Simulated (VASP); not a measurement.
**ZrSe2: single point with PBE+D3(BJ)**

ZrSe2, a slab with vacuum:

```
CELL_PARAMETERS angstrom
3.66631 0.00000 0.00000
-1.83315 3.17512 0.00000
0.00000 0.00000 32.00000
ATOMIC_POSITIONS crystal
Zr 0.00000 0.00000 0.50000
Se 0.33333 0.66667 0.55286
Se 0.33333 0.66667 0.44714
```

```json
{"Program": "VASP 6.6.1", "Task": "single point", "Functional": "PBE", "Dispersion": "D3(BJ)", "Potentials or basis": "VASP PAW PBE potentials, release 64 (Zr_sv, Se)", "Cutoff": "400 eV", "k mesh": "6 × 6 × 1", "Occupations": "gaussian, width 0.1 eV", "Spin": "no spin polarisation"}
```

| Property | Result |
| --- | --- |
| Largest force | 0.021 eV/Å |
| Band gap on the k mesh | 0.90 eV (least direct gap 1.10 eV) |
| Dispersion energy per atom | -0.280 eV |

Forces in eV/Å, atoms in the order of the input:
```
Zr   0.000  0.000  0.000
Se   0.000  0.000  0.021
Se   0.000  0.000 -0.021
```

Levels at points of the mesh, in eV from the valence-band top:
```tsv
k point	band 10	band 11	band 12	band 13	band 14	band 15
(0.00, 0.00, 0.00)	-0.36	-0.15	-0.15	2.08	3.73	3.73
(0.50, 0.00, 0.00)	-1.48	-0.38	-0.26	0.92	3.74	4.09
```

It took 85 s on 1 thread of Intel Xeon 8481C, with other jobs on the host, peak memory 0.35 GiB.
